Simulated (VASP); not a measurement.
Wanted: the native input for a VASP 6.6.1 run.

```
Task                   : single point
Functional             : PBE
Potentials or basis    : VASP PAW PBE potentials, release 64 (Si)
Cutoff                 : 500 eV
k mesh                 : 13 × 13 × 7
Occupations            : gaussian, width 0.1 eV
Spin                   : no spin polarisation
Dipole correction      : no
Further INCAR settings : ALGO = Normal; EDIFF = 1e-06; NBANDS = 11
```

The structure of Si lies in POSCAR:

```
Si
1.0
    2.4761615829      0.0000000000      0.0000000000
   -1.2380807915      2.1444187467      0.0000000000
    0.0000000000      0.0000000000      4.2066378447
Si
2
Direct
    0.3333333333      0.6666666667      0.2500000000
    0.6666666667      0.3333333333      0.7500000000
```

This isn't the form of Si at room conditions, which is diamond.

The input as run:

INCAR

```
SYSTEM = Si
  PREC = Accurate
  ENCUT = 500
  EDIFF = 1E-6
  ISMEAR = 0
  SIGMA = 0.1
  LREAL = .FALSE.
  LASPH = .TRUE.
  NELM = 120
  ALGO = Normal
  ISIF = 2
  LWAVE = .FALSE.
  LCHARG = .TRUE.
  GGA = PE
  LELF = .TRUE.
  LVHAR = .TRUE.
  NBANDS = 11
  GGA_COMPAT = .FALSE.
```

KPOINTS

```
regular mesh
0
G
  13 13 7
  0 0 0
```

Potentials or basis: VASP PAW PBE potentials, release 64 (Si).

Launch:

```sh
$ cat potpaw_PBE.64/Si/POTCAR > POTCAR
$ mpirun -np 1 vasp_std > vasp.out
```

Results of the run:

The pressure is 38.9 GPa and the band gap on the k mesh is zero (bands 4 and 5 overlap by 14.25 eV).

Caveat: the cell stands under pressure.

It took 8.8 s on 1 thread of AMD EPYC 7R13 Processor (Zen 3), on a shared host, peak memory 0.1 GiB.
